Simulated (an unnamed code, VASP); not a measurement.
# One calculation of GaSb, two programs

The input INCAR:

```
PREC = Accurate
ENCUT = 520
EDIFF = 1E-6
ISMEAR = 0
SIGMA = 0.15
LREAL = False
LASPH = True
NELM = 80
ALGO = Normal
ISIF = 2
LWAVE = False
LCHARG = False
GGA = PE
NBANDS = 16
```

File KPOINTS:

```
regular mesh
0
Gamma
  18 18 18
```

The input POSCAR:

```
GaSb
1.0
   -1.6346908586      2.5717439959      2.8573668435
    1.6346908586     -2.5717439959      2.8573668435
    1.6346908586      2.5717439959     -2.8573668435
Ga Sb
1 1
Direct
    0.0000000000      0.0000000000      0.0000000000
    0.5000000000      0.5000000000      0.0000000000
```

Input for the unnamed code:

```yaml
crystal:
  lattice:
    - [-1.6346908586, 2.5717439959, 2.8573668435]
    - [1.6346908586, -2.5717439959, 2.8573668435]
    - [1.6346908586, 2.5717439959, -2.8573668435]
  atoms:
    - { symbol: Ga, position: [0.0, 0.0, 0.0] }
    - { symbol: Sb, position: [0.5, 0.5, 0.0] }
basis:
  ecutwfc: 420
kpoints:
  mp_grid: { grid: [18, 18, 18] }
hamiltonian:
  xc: pbe
  pseudopotentials: { kind: paw, paw: { folder: soft_1 } }
scf:
  occupations: { method: gaussian, width: 0.15 }
output:
  forces: true
  stress: true
  eigenvalues: true
  write_density: true
  write_potential: true
  elf: true
  volumetric_format: npy
```

Change from the starting cell: volume 24.025 Å^3 an atom, stretch along a over the lengths across it, relative to the relaxed cell 1.0271.

Alike in both runs: task single point; functional PBE; k mesh 18 × 18 × 18; occupations gaussian, width 0.15 eV; no spin polarisation.

```csv
,VASP,unnamed code
version,VASP 6.6.1,unnamed code
potentials or method,"VASP PAW PBE potentials, release 64 (Ga_d, Sb)","scalar-relativistic, plane waves, PAW"
plane-wave cutoff (eV),520,420
valence electrons in the cell,18,28
```

The unnamed code gave:

```
gap on the k mesh at the Fermi level (eV)                     : none
pressure (GPa)                                                : 0.1
traceless stress, the component that is largest in VASP (GPa) : 0.86
```

What did VASP give for the same quantities?

gap on the k mesh at the Fermi level (eV): none; pressure (GPa): 0.1; traceless stress, the component that is largest in VASP (GPa): 0.90.

A gap of «none» marks a metal or a gap that the smearing closes. VASP's potentials hold 18 valence electrons a cell and the unnamed code's 28, so a difference there can come from the potentials and not from the codes.

Neither program's run includes spin-orbit coupling.

Cost of the runs:

- unnamed code: 19 s of wall time on 2 threads of an Intel Xeon Platinum 8488C (Sapphire Rapids), started by `dft run input.yaml --threads 2 --pin off --max-ram 4096MiB --backend cpu --events-out ev --progress --plain --runs-dir out`.

Each time is that of a single run on a host shared with other jobs, which can slow it. A run may also have computed things that aren't shown. The unnamed code was a development build.
